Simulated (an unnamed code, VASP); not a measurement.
**Two plane-wave programs on AlP**

```
Al P
1.0
     0.01368    2.74196    2.74196
     2.74196    0.01368    2.74196
     2.74196    2.74196    0.01368
Al P
1 1
Cartesian
  -0.0021 -0.0021 -0.0021
  4.1253 4.1253 4.1253
```

Change from the starting cell: equal xy, yz and zx engineering shears of +0.5 %, PAW files.

Alike in both runs: functional PBEsol; k mesh 8 × 8 × 8; no spin polarisation.

The unnamed code relaxed the structure, and its values are those at the end. VASP's run is a single point on that final structure, the one shown.

|  | VASP | unnamed code |
| --- | --- | --- |
| version | VASP 6.6.1 | unnamed code |
| potentials or method | VASP PAW PBE potentials, release 64 (Al, P) | PAW with the unnamed code's default frozen-core files, scalar-relativistic |
| plane-wave cutoff (eV) | 500 | 420 |
| occupations | gaussian, width 0.01 eV | fixed |
| valence electrons in the cell | 8 | 8 |

```tsv
	VASP	unnamed code	unnamed code less VASP
gap on the k mesh at the Fermi level (eV)	1.43	1.43	+0.003
pressure (GPa)	0.0	0.0	-0.03
```

VASP's potentials were made for PBE, not for PBEsol.

Time and hardware:

|  | unnamed code | VASP |
| --- | --- | --- |
| wall time | 3.4 s | not given |
| run on | 1 thread | 1 core |
| processor | Intel Xeon 6975P-C (Granite Rapids) | Intel Xeon Platinum 8375C (Ice Lake) |
| launch command | `dft run input.yaml --threads 1 --pin off --max-ram 3072MiB --backend cpu --events-out ev --progress --plain --runs-dir out` | `mpirun -np 1 vasp_std > vasp.out` |

Each time is that of a single run on a shared host, so it is rough. The unnamed code's time covers its whole relaxation, of 3 steps. The unnamed code was a development build. These times show the scale of the cost.
